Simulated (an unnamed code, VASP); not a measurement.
## TlH2 in VASP and in the unnamed code

```xyz
3
Lattice="-2.0103 2.0103 3.1900 2.0103 -2.0103 3.1900 2.0103 2.0103 -3.1900" Properties=species:S:1:pos:R:3 pbc="T T T"
Tl    0.0000    0.0000    0.0000
H     0.0000    0.0000    3.5851
H     0.0000    0.0000    2.7949
```

Alike in both runs: functional PBE; k mesh 6 × 6 × 6; occupations gaussian, width 0.1 eV; no spin polarisation.

The unnamed code relaxed the structure, and its values are those at the end. VASP's run is a single point on that final structure, the one shown.

|  | VASP | unnamed code |
| --- | --- | --- |
| version | VASP 6.6.1 | unnamed code |
| potentials or method | VASP PAW PBE potentials, release 64 (Tl_d, H) | scalar-relativistic, plane waves, PAW |
| plane-wave cutoff (eV) | 520 | 420 |
| valence electrons in the cell | 15 | 15 |

|  | VASP | unnamed code | unnamed code less VASP |
| --- | --- | --- | --- |
| gap on the k mesh at the Fermi level (eV) | none | none | - |
| pressure (GPa) | 0.0 | 0.1 | +0.12 |
| rms of the force components (eV/Å) | 0.004 | 0.003 | -0.0012 |

A gap of «none» marks a metal or a gap that the smearing closes. The functional is the same, so the differences come from potentials, cutoffs and numerics.

The k mesh is coarse, so the values compare programs but aren't converged. Spin-orbit coupling is off throughout.

Time and hardware:

- unnamed code: 9.3 s of wall time on 1 thread of an Arm Neoverse V2, started by `dft run input.yaml --threads 1 --pin off --max-ram 2560MiB --backend cpu --events-out ev --progress --plain --runs-dir out`.

Each run was timed once on a shared host, so it is rough. The unnamed code's time covers its whole relaxation, of 8 steps. The unnamed code was a development build. These times show the scale of the cost.
